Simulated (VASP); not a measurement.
The system is Co.

```xyz
2
Lattice="0.0000 2.3137 2.3137 2.3137 0.0000 2.3137 2.3137 2.3137 0.0000" Properties=species:S:1:pos:R:3 pbc="T T T"
Co    2.3137    2.3137    2.3137
Co    3.4706    3.4706    3.4706
```

| Quantity | Value |
| --- | --- |
| Program | VASP 6.6.1 |
| Task | relaxation of cell and atoms |
| Functional | PBE |
| Potentials or basis | VASP PAW PBE potentials, release 64 (Co) |
| Cutoff | 600 eV |
| k mesh | 6 × 6 × 6 |
| Occupations | gaussian, width 0.1 eV |
| Spin | no spin polarisation |

At the start: pressure 33.5 GPa; volume 12.39 Å³/atom.

**Question.** Where does the relaxation end?

**Answer.** Over 4 steps the energy falls by 209.8 meV/atom and the volume is 14.75 Å³/atom (+19.1 %); space group Fd-3m (No. 227, to 0.05 Å).

Step by step:
| step | energy change (eV) | largest force (eV/Å) | pressure (GPa) | volume (Å³) |
| --- | --- | --- | --- | --- |
| 1 | 0.0000 | 0.0000 | 33.52 | 24.77 |
| 2 | -0.0896 | 0.0000 | -15.48 | 35.27 |
| 3 | -0.4193 | 0.0000 | -0.52 | 29.61 |
| 4 | -0.4195 | 0.0000 | -0.07 | 29.51 |

Final structure:
```
CELL_PARAMETERS angstrom
0.00000 2.45264 2.45264
2.45264 0.00000 2.45264
2.45264 2.45264 0.00000
ATOMIC_POSITIONS crystal
Co 0.50000 0.50000 0.50000
Co 0.75000 0.75000 0.75000
```

Caveat: the k points lie up to 0.37 Å⁻¹ apart in the final cell; the volume moved by over 15 % at a fixed basis, so the end points are rough; the run has no spin polarisation.

Timing: the PBE cell relaxation behind this (2 atoms in its input) needed 47 s of wall time on one MPI rank of Intel Xeon 6975P-C (Granite Rapids). The command was `mpirun -np 1 vasp_std > vasp.out`. The host was shared with other jobs, which can slow a run.
